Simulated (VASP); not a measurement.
Input of a VASP 6.6.1 run:

File POSCAR:

```
Pt
1.0
    0.0000000000      1.9997560000      1.9997560000
    1.9997560000      0.0000000000      1.9997560000
    1.9997560000      1.9997560000      0.0000000000
Pt
1
Direct
    0.0000000000      0.0000000000      0.0000000000
```

File INCAR.step1:

```
PREC = Accurate
ENCUT = 550
ISMEAR = -1
SIGMA = 0.0119
LREAL = F
LASPH = T
NELM = 120
NBANDS = 11
GGA = PE
ALGO = Normal
EDIFF = 1E-5
LWAVE = T
LCHARG = F
GGA_COMPAT = F
```

INCAR.step2

```
PREC = Accurate
ENCUT = 550
EDIFF = 1E-6
ISMEAR = -1
SIGMA = 0.0119
LREAL = F
LASPH = T
NELM = 120
ALGO = Normal
ISIF = 2
LWAVE = F
LCHARG = F
METAGGA = R2SCAN
LMIXTAU = T
NBANDS = 11
ISTART = 1
GGA_COMPAT = F
```

File KPOINTS:

```
regular mesh
0
Gamma
  14 14 14
```

Potentials or basis: VASP PAW PBE potentials, release 64 (Pt).

The run is started by

```sh
$ cat potpaw_PBE.64/Pt/POTCAR > POTCAR
$ cp INCAR.step1 INCAR
$ mpirun -np 1 vasp_std > vasp.out
$ cp INCAR.step2 INCAR
$ mpirun -np 1 vasp_std > vasp.out
```

Task: What does it give for the band gap on the k mesh?

Result: Zero (bands 5 and 6 overlap by 2.16 eV).

Task: Estimate the pressure.

Result: -10.5 GPa.

Caveat: the cell stands under tension; the PAW data sets were made with another functional, which shifts forces and pressure a little; spin-orbit coupling is left out, which moves the levels of the heavy elements.

Run time: the r2SCAN single point behind this needed 96 s (wall time) on one MPI rank of Intel Xeon 8259CL. The host was shared with other jobs.
